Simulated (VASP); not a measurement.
# TiTe2 (P-3m1) in VASP: further runs

The runs below take TiTe2 through single point, with LDA, PBE.

All numbers are computed with VASP 6.6.1; they aren't measurements. Logs are shortened: lines on timing, memory, paths and dates and some standing lists are left out, and cuts for length are marked.

### Step 1. The cell of the first run

Symmetry: P-3m1, No. 164, trigonal system. The conventional cell has a = 3.790 Å, b = 3.790 Å, c = 6.556 Å, α = 90.00°, β = 90.00°, γ = 120.00°. Within 3.6 Å of Ti (site symmetry -3m) lie 6 Te at 2.77 Å. Te (site symmetry 3m) has 3 Ti at 2.77 Å within 3.6 Å.

### Step 2. Single point, LDA

Contents of INCAR:

```
SYSTEM = TiTe2
  ALGO = Normal
  EDIFF = 1E-6
  ENCUT = 500
  GGA = CA
  GGA_COMPAT = .FALSE.
  ISIF = 2
  ISMEAR = -1
  LASPH = .TRUE.
  LCHARG = .FALSE.
  LREAL = .FALSE.
  LWAVE = .FALSE.
  NBANDS = 19
  NELM = 120
  PREC = Accurate
  SIGMA = 0.02
```

Contents of KPOINTS:

```
k-points
0
G
  12 12 4
  0 0 0
```

Contents of POSCAR:

```
TiTe2
1.0
    3.7903815437      0.0000000000      0.0000000000
   -1.8951907719      3.2825667069      0.0000000000
    0.0000000000      0.0000000000      6.5558879831
Ti Te
1 2
Direct
    0.0000000000      0.0000000000      0.0000000000
    0.6666666667      0.3333333333      0.2577957668
    0.3333333333      0.6666666667      0.7422042332
```

Potentials or basis: VASP PAW LDA potentials, release 64 (Ti_sv, Te).

Command:

```
$ cat potpaw_LDA.64/Ti_sv/POTCAR potpaw_LDA.64/Te/POTCAR > POTCAR
$ mpirun -np 1 vasp_std > vasp.out
```

OUTCAR:

```text
SYSTEM = TiTe2
   EDIFF = 1E-6
   ENCUT = 500
   GGA = CA
   ISIF = 2
   ISMEAR = -1
   LASPH = .TRUE.
   LREAL = .FALSE.
   NELM = 120
   PREC = Accurate

 ion  position               nearest neighbor table
   1  0.000  0.000  0.000-   2 2.77   3 2.77   2 2.77   3 2.77   2 2.77   3 2.77
   2  0.667  0.333  0.258-   1 2.77   1 2.77   1 2.77
   3  0.333  0.667  0.742-   1 2.77   1 2.77   1 2.77

  LATTYP: Found a hexagonal cell.
 ALAT       =     3.7903815437
 C/A-ratio  =     1.7296116255

  Lattice vectors:

 A1 = (   3.7903815437,   0.0000000000,   0.0000000000)
 A2 = (  -1.8951907719,   3.2825667069,   0.0000000000)
 A3 = (   0.0000000000,   0.0000000000,   6.5558879831)

Analysis of symmetry for initial positions (statically):
=====================================================================
 Subroutine PRICEL returns:
 Original cell was already a primitive cell.

 Routine SETGRP: Setting up the symmetry group for a
 hexagonal supercell.

 Subroutine GETGRP returns: Found 12 space group operations
 (whereof 12 operations were pure point group operations)
 out of a pool of 24 trial point group operations.

The static configuration has the point symmetry D_3d.

Analysis of symmetry for dynamics (positions and initial velocities):
=====================================================================
 Subroutine PRICEL returns:
 Original cell was already a primitive cell.

 Routine SETGRP: Setting up the symmetry group for a
 hexagonal supercell.

 Subroutine GETGRP returns: Found 12 space group operations
 (whereof 12 operations were pure point group operations)
 out of a pool of 24 trial point group operations.

The dynamic configuration has the point symmetry D_3d.

 Subroutine INISYM returns: Found 12 space group operations
 (whereof 12 operations are pure point group operations),
 and found     1 'primitive' translations

----------------------------------------------------------------------------------------

                                     Primitive cell

  volume of cell :      81.5695

  direct lattice vectors                    reciprocal lattice vectors
     3.790381544  0.000000000  0.000000000     0.263825683  0.152319829  0.000000000
    -1.895190772  3.282566707  0.000000000     0.000000000  0.304639658  0.000000000
     0.000000000  0.000000000  6.555887983     0.000000000  0.000000000  0.152534638

  length of vectors
     3.790381544  3.790381544  6.555887983     0.304639658  0.304639658  0.152534638

  position of ions in fractional coordinates (direct lattice)
     0.000000000  0.000000000  0.000000000
     0.666666667  0.333333333  0.257795767
     0.333333333  0.666666667  0.742204233

  ion indices of the primitive-cell ions
   primitive index   ion index
                 1           1
                 2           2
                 3           3

----------------------------------------------------------------------------------------

 KPOINTS: k-points

Automatic generation of k-mesh.
 Grid dimensions read from file:
 generate k-points for:   12   12    4

 Generating k-lattice:

  Cartesian coordinates                     Fractional coordinates (reciprocal lattice)
     0.021985474  0.012693319  0.000000000     0.083333333  0.000000000  0.000000000
     0.000000000  0.025386638  0.000000000     0.000000000  0.083333333  0.000000000
     0.000000000  0.000000000  0.038133659     0.000000000  0.000000000  0.250000000

  Length of vectors
     0.025386638  0.025386638  0.038133659

  Shift w.r.t. Gamma in fractional coordinates (k-lattice)
     0.000000000  0.000000000  0.000000000

 Subroutine IBZKPT returns following result:
 ===========================================

 Found     69 irreducible k-points:

 Following reciprocal coordinates:
            Coordinates               Weight
  0.000000  0.000000  0.000000      1.000000
  0.083333  0.000000  0.000000      6.000000
  0.166667  0.000000  0.000000      6.000000
  0.250000  0.000000  0.000000      6.000000
  0.333333  0.000000  0.000000      6.000000
  0.416667  0.000000  0.000000      6.000000
[... 16 lines left out ...]
  0.166667  0.000000  0.250000      6.000000
  0.000000  0.166667  0.250000      6.000000
 [... further k-points ...]
   k-points           NKPTS =     69   k-points in BZ     NKDIM =     69   number of bands    NBANDS=     19
   number of dos      NEDOS =    301   number of ions     NIONS =      3
   total plane-waves  NPLWV =  37632
   dimension x,y,z NGX =    28 NGY =   28 NGZ =   48
   dimension x,y,z NGXF=    56 NGYF=   56 NGZF=   96
   ions per type =               1   2
   NGX,Y,Z   is equivalent  to a cutoff of  12.28, 12.28, 12.17 a.u.
   NGXF,Y,Z  is equivalent  to a cutoff of  24.56, 24.56, 24.34 a.u.
 SYSTEM =  TiTe2
   PREC   = accura    normal or accurate (medium, high low for compatibility)
   ISTART =      0    job   : 0-new  1-cont  2-samecut
   ICHARG =      2    charge: 1-file 2-atom 10-const
   ISPIN  =      1    spin polarized calculation?
   LNONCOLLINEAR =      F non collinear calculations
   LSORBIT =      F    spin-orbit coupling
   LASPH  =      T    aspherical Exc in radial PAW
   ENCUT  =  500.0 eV  36.75 Ry    6.06 a.u.   6.91  6.91 11.95*2*pi/ulx,y,z
   NELM   =    120;   NELMIN=  2; NELMDL= -5     # of ELM steps
   EDIFF  = 0.1E-05   stopping-criterion for ELM
   LREAL  =      F    real-space projection
   EDIFFG = 0.1E-04   stopping-criterion for IOM
   NSW    =      0    number of steps for IOM
   IBRION =     -1    ionic relax: 0-MD 1-quasi-New 2-CG
   NFREE  =      0    steps in history (QN), initial steepest desc. (CG)
   ISIF   =      2    stress and relaxation
   ISYM   =      2    0-nonsym 1-usesym 2-fastsym
   POTIM  = 0.5000    time-step for ionic-motion
   TEBEG  =    0.0;   TEEND  =   0.0 temperature during run
   PSTRESS=    0.0 pullay stress
   NELECT =      24.0000    total number of electrons
   NUPDOWN=      -1.0000    fix difference up-down
   EMIN   =  10.00;   EMAX   =-10.00  energy-range for DOS
   EFERMI =   0.00;   METHOD = LEGACY
   ISMEAR =    -1;   SIGMA  =   0.02  broadening in eV -4-tet -1-fermi 0-gaus
   EFERMI_NEDOS =   21; number of points for ismear=-14 and -15
   IALGO  =     38    algorithm
   IMIX   =      4    mixing-type and parameters
     AMIX     =   0.40;   BMIX     =  1.00
     AMIX_MAG =   1.60;   BMIX_MAG =  1.00
  volume/ion in A,a.u.               =      27.19       183.49
  Fermi-wavevector in a.u.,A,eV,Ry     =   1.088853  2.057634 16.131078  1.185601
  Thomas-Fermi vector in A             =   2.225044
   LORBIT       =      0    0 simple, 1 ext, 2 COOP (PROOUT), +10 PAW based schemes
   GGA     = CA    functional components
   LHFCALC =     F    Hartree Fock is set to
   AEXX    =    0.0000 exact exchange contribution
   IVDW    =     0    specifies the selected vdW correction
   LEPSILON=     F    determine dielectric tensor
   LRPA    =     F    only Hartree local field effects (RPA)
 non-spin polarized calculation
  energy-cutoff  :      500.00
  volume of cell :       81.57
 maximum number of plane-waves:      2098
   NGX = 13   NGY = 13   NGZ = 23

 number of electron      24.0000001 magnetization

 Free energy of the ion-electron system (eV)
  ---------------------------------------------------
  ext. energy  EPLUGINS =         0.00000000
  ---------------------------------------------------
  free energy    TOTEN  =       -18.25674762 eV

  energy without entropy =      -18.25453141  energy(sigma->0) =      -18.25563951

 E-fermi :   6.4863     XC(G=0): -10.0051

 val. band max:        6.4842193478   @ k =   0.0000   0.4167   0.2500
 cond. band min:       6.5202189275   @ k =   0.4167   0.0833   0.5000
 fundamental gap:      0.0359995797
 Fermi energy:         6.4862883133

 k-point     1 :       0.0000    0.0000    0.0000
  band No.  band energies     occupation
      1     -50.3233      2.00000
      2     -26.9669      2.00000
      3     -26.9669      2.00000
      4     -26.9298      2.00000
      5      -5.8997      2.00000
      6      -4.4652      2.00000
[... 11 lines left out ...]
     18      11.5244      0.00000
     19      12.1802      0.00000

 k-point     2 :       0.0833    0.0000    0.0000
  band No.  band energies     occupation
      1     -50.3230      2.00000
      2     -26.9697      2.00000
      3     -26.9675      2.00000
      4     -26.9291      2.00000
      5      -5.8241      2.00000
      6      -4.4271      2.00000
[... 11 lines left out ...]
     18      12.0763      0.00000
     19      12.5894      0.00000

 k-point     3 :       0.1667    0.0000    0.0000
  band No.  band energies     occupation
      1     -50.3225      2.00000
      2     -26.9776      2.00000
      3     -26.9693      2.00000
      4     -26.9273      2.00000
      5      -5.6040      2.00000
      6      -4.3207      2.00000
[... 11 lines left out ...]
     18      12.5109      0.00000
     19      13.2233      0.00000

 k-point     4 :       0.2500    0.0000    0.0000
  band No.  band energies     occupation
      1     -50.3217      2.00000
      2     -26.9883      2.00000
      3     -26.9717      2.00000
      4     -26.9248      2.00000
      5      -5.2622      2.00000
      6      -4.1722      2.00000
[... 11 lines left out ...]
     18      12.1608      0.00000
     19      12.9708      0.00000

 k-point     5 :       0.3333    0.0000    0.0000
  band No.  band energies     occupation
      1     -50.3209      2.00000
      2     -26.9989      2.00000
      3     -26.9742      2.00000
      4     -26.9222      2.00000
      5      -4.8447      2.00000
      6      -4.0322      2.00000
[... 11 lines left out ...]
     18      11.8825      0.00000
     19      12.3057      0.00000
[... 334 lines left out ...]
      2     -26.9697      2.00000
      3     -26.9675      2.00000
      4     -26.9291      2.00000
      5      -5.6790      2.00000
      6      -4.6827      2.00000
[... 11 lines left out ...]
     18      12.1689      0.00000
     19      13.3828      0.00000

 k-point    22 :       0.0000    0.0833    0.2500
  band No.  band energies     occupation
      1     -50.3230      2.00000
      2     -26.9697      2.00000
      3     -26.9675      2.00000
      4     -26.9291      2.00000
      5      -5.6781      2.00000
      6      -4.6843      2.00000
[... 11 lines left out ...]
     18      12.2012      0.00000
     19      13.4085      0.00000

 k-point    23 :       0.1667    0.0000    0.2500
  band No.  band energies     occupation
      1     -50.3225      2.00000
      2     -26.9776      2.00000
      3     -26.9693      2.00000
      4     -26.9273      2.00000
      5      -5.4687      2.00000
      6      -4.5467      2.00000
[... 11 lines left out ...]
     18      12.2569      0.00000
     19      13.1752      0.00000

 k-point    24 :       0.0000    0.1667    0.2500
  band No.  band energies     occupation
      1     -50.3225      2.00000
      2     -26.9776      2.00000
      3     -26.9693      2.00000
      4     -26.9273      2.00000
      5      -5.4612      2.00000
      6      -4.5592      2.00000
[... 11 lines left out ...]
     18      12.7816      0.00000
     19      13.1895      0.00000

 [... further k-points ...]

------------------------ aborting loop because EDIFF is reached ----------------------------------------

  FORCE on cell =-STRESS in cart. coord.  units (eV):
  Direction    XX          YY          ZZ          XY          YZ          ZX
  --------------------------------------------------------------------------------------
  -------------------------------------------------------------------------------------
  Total       -2.1189907     -2.1189907     -1.7026802      0.0000000     -0.0000000      0.0000000
  in kB      -41.6209155    -41.6209155    -33.4438034      0.0000000     -0.0000000      0.0000000
  external PRESSURE =     -38.8952114 kB  Pullay stress =       0.0000000 kB

 VOLUME and BASIS-vectors are now :
 -----------------------------------------------------------------------------
  energy-cutoff  :      500.00
  volume of cell :       81.57
      direct lattice vectors                 reciprocal lattice vectors
     3.790381544  0.000000000  0.000000000     0.263825683  0.152319829  0.000000000
    -1.895190772  3.282566707  0.000000000     0.000000000  0.304639658  0.000000000
     0.000000000  0.000000000  6.555887983     0.000000000  0.000000000  0.152534638

 POSITION                                       TOTAL-FORCE (eV/Angst)
 -----------------------------------------------------------------------------------
      0.00000      0.00000      0.00000         0.000000      0.000000     -0.000000
      1.89519      1.09419      1.69008         0.000000      0.000000     -0.147917
     -0.00000      2.18838      4.86581        -0.000000     -0.000000      0.147917
 -----------------------------------------------------------------------------------
    total drift:                               -0.000000     -0.000000     -0.000000

  FREE ENERGIE OF THE ION-ELECTRON SYSTEM (eV)
  ---------------------------------------------------
  free  energy   TOTEN  =       -18.2567476199 eV

  energy  without entropy=      -18.2545314083  energy(sigma->0) =      -18.25563951
```

Wall time 98 s (1 thread of Intel Xeon 8481C, shared host); peak memory 0.23 GiB.

Results:

```
Free energy            : -18.2567 eV
Pressure               : -3.9 GPa
Largest force          : 0.148 eV/Å
Band gap on the k mesh : zero (bands 12 and 13 overlap by 0.62 eV)
```

Forces in eV/Å, atoms in the order of the input:
```
Ti   0.000  0.000  0.000
Te   0.000  0.000 -0.148
Te   0.000  0.000  0.148
```

Caveat: the cell stands under tension; spin-orbit coupling is left out, which moves the levels of the heavy elements.

### Step 3. Single point, PBE, non-collinear spin, zero start, spin-orbit coupling

Contents of INCAR:

```
PREC = Accurate
ENCUT = 500
EDIFF = 1E-6
ISMEAR = -1
SIGMA = 0.02
LREAL = False
LASPH = True
NELM = 200
ALGO = Normal
ISIF = 2
LWAVE = False
LCHARG = False
LNONCOLLINEAR = True
MAGMOM = 0 0 0 0 0 0 0 0 0
LORBIT = 11
LSORBIT = True
GGA_COMPAT = False
LORBMOM = True
LMAXMIX = 4
GGA = PE
NBANDS = 37
```

Contents of KPOINTS:

```
regular mesh
0
Gamma
  6 6 2
```

POSCAR is that of step 2.

Potentials or basis: VASP PAW PBE potentials, release 64 (Ti_sv, Te).

Command:

```
$ cat potpaw_PBE.64/Ti_sv/POTCAR potpaw_PBE.64/Te/POTCAR > POTCAR
$ mpirun -np 1 vasp_ncl > vasp.out
```

OUTCAR:

```text
PREC = Accurate
   ENCUT = 500
   EDIFF = 1E-6
   ISMEAR = -1
   LREAL = False
   LASPH = True
   NELM = 200
   ISIF = 2
   LNONCOLLINEAR = True
   LORBIT = 11
   LSORBIT = True
   GGA = PE

 ion  position               nearest neighbor table
   1  0.000  0.000  0.000-   2 2.77   3 2.77   2 2.77   3 2.77   2 2.77   3 2.77
   2  0.667  0.333  0.258-   1 2.77   1 2.77   1 2.77
   3  0.333  0.667  0.742-   1 2.77   1 2.77   1 2.77

  LATTYP: Found a hexagonal cell.
 ALAT       =     3.7903815437
 C/A-ratio  =     1.7296116255

  Lattice vectors:

 A1 = (   3.7903815437,   0.0000000000,   0.0000000000)
 A2 = (  -1.8951907719,   3.2825667069,   0.0000000000)
 A3 = (   0.0000000000,   0.0000000000,   6.5558879831)
[... 856 lines left out ...]
     0.0000000     0.0000000     0.0000000     0.0000000     0.0000000     0.0000000     0.0000000
     0.0000000     0.0000000     0.0000000     0.0000000     0.0000000     0.0000000     0.0000000
     0.0000000     0.0000000     0.0000000     0.0000000     0.0000000     0.0000000     0.0000000
     0.0000000     0.0000000     0.0000000     0.0000000     0.0000000     0.0000000     0.0000000
     0.0000000     0.0000000     0.0000000     0.0000000     0.0000000     0.0000000     0.0000000

 total charge

# of ion       s       p       d       tot
------------------------------------------
    1        2.169   6.121   1.877  10.167
    2        1.382   2.000   0.037   3.418
    3        1.382   2.000   0.037   3.418
--------------------------------------------------
tot          4.932  10.121   1.951  17.004

 magnetization (x)

# of ion       s       p       d       tot
------------------------------------------
    1       -0.000  -0.000   0.000  -0.000
    2        0.000   0.000   0.000   0.000
    3        0.000   0.000   0.000   0.000
--------------------------------------------------
tot          0.000   0.000   0.000   0.000

 magnetization (y)

# of ion       s       p       d       tot
------------------------------------------
    1        0.000   0.000  -0.000  -0.000
    2        0.000   0.000   0.000   0.000
    3        0.000   0.000   0.000   0.000
--------------------------------------------------
tot          0.000   0.000  -0.000  -0.000

 magnetization (z)

# of ion       s       p       d       tot
------------------------------------------
    1       -0.000   0.000   0.000  -0.000
    2        0.000   0.000   0.000   0.000
    3        0.000   0.000   0.000   0.000
--------------------------------------------------
tot         -0.000   0.000   0.000  -0.000
```

stdout:

```text
POSCAR found type information on POSCAR TiTe
 POSCAR found :  2 types and       3 ions
 scaLAPACK will be used
 LDA part: xc-table for (Slater+PW92), standard interpolation
 POSCAR, INCAR and KPOINTS ok, starting setup
 FFT: planning ... GRIDC
 FFT: planning ... GRID_SOFT
 FFT: planning ... GRID
 WAVECAR not read
 entering main loop
```

Run time: 2.2 min. Hardware: 1 thread of Intel Xeon 8481C, shared host; peak memory 0.37 GiB.

Results:

| Quantity | Value |
| --- | --- |
| Free energy | -16.4061 eV |
| Pressure | 1.0 GPa |
| Largest force | 0.101 eV/Å |
| Net moment | 0.00 μB per cell |
| Valence electrons inside the program's atomic spheres | Ti 10.17; Te 3.42 |

Forces on the atoms (eV/Å):
```
Ti   0.000  0.000  0.000
Te   0.000  0.000  0.101
Te   0.000  0.000 -0.101
```

Stress tensor (GPa, compression positive):
```
0.89 0.00 0.00
0.00 0.89 0.00
0.00 0.00 1.16
```

Moments on the atoms (μB; x, y, z):
```
Ti  0.00 0.00 0.00
Te  0.00 0.00 0.00
Te  0.00 0.00 0.00
```

Caveat: the k points lie up to 0.48 Å⁻¹ apart; this functional lacks dispersion, which binds layers or chains, so the pressure and a relaxed spacing across them are unreliable.

The gap in the log of VASP goes by the Fermi energy; the results here count the filled bands.